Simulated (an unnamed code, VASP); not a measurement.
**Hf: VASP beside the unnamed code**

```
Hf
1.0
    -1.89525    1.89525    1.75988
     1.89525   -1.89525    1.75988
     1.89525    1.89525   -1.75988
Hf
1
Direct
  0.00000 0.00000 0.00000
```

Change from the starting cell: strain +0.050 along x and y, -0.025 along z, atoms carried along.

Alike in both runs: task single point; functional r2SCAN; k mesh 18 × 18 × 18; occupations gaussian, width 0.15 eV; no spin polarisation.

|  | VASP | unnamed code |
| --- | --- | --- |
| version | VASP 6.6.1 | unnamed code |
| potentials or method | VASP PAW PBE potentials, release 64 (Hf_pv) | scalar-relativistic, plane waves, PAW |
| plane-wave cutoff (eV) | 520 | 500 |
| valence electrons in the cell | 10 | 26 |

The unnamed code gave:

- gap on the k mesh at the Fermi level (eV): none
- pressure (GPa): -10.7
- traceless stress, the component that is largest in VASP (GPa): -2.02

Question: Which values does VASP return?

Answer: gap on the k mesh at the Fermi level (eV): none; pressure (GPa): -11.2; traceless stress, the component that is largest in VASP (GPa): -1.97.

VASP's potentials were made for PBE, not for r2SCAN. A gap of «none» marks a metal or a gap that the smearing closes. VASP's potentials hold 10 valence electrons a cell and the unnamed code's 26, so a difference there can come from the potentials and not from the codes.

Spin-orbit coupling is off throughout.

Time and hardware:

- unnamed code: 26 s of wall time on 1 thread of an Arm Neoverse V1, started by `dft run input.yaml --threads 1 --pin off --max-ram 2560MiB --backend cpu --events-out ev --progress --plain --runs-dir out`.

Each time is that of a single run on a shared host, so it is rough. A run may also have computed things that aren't shown. The unnamed code was a development build. These times show the scale of the cost.
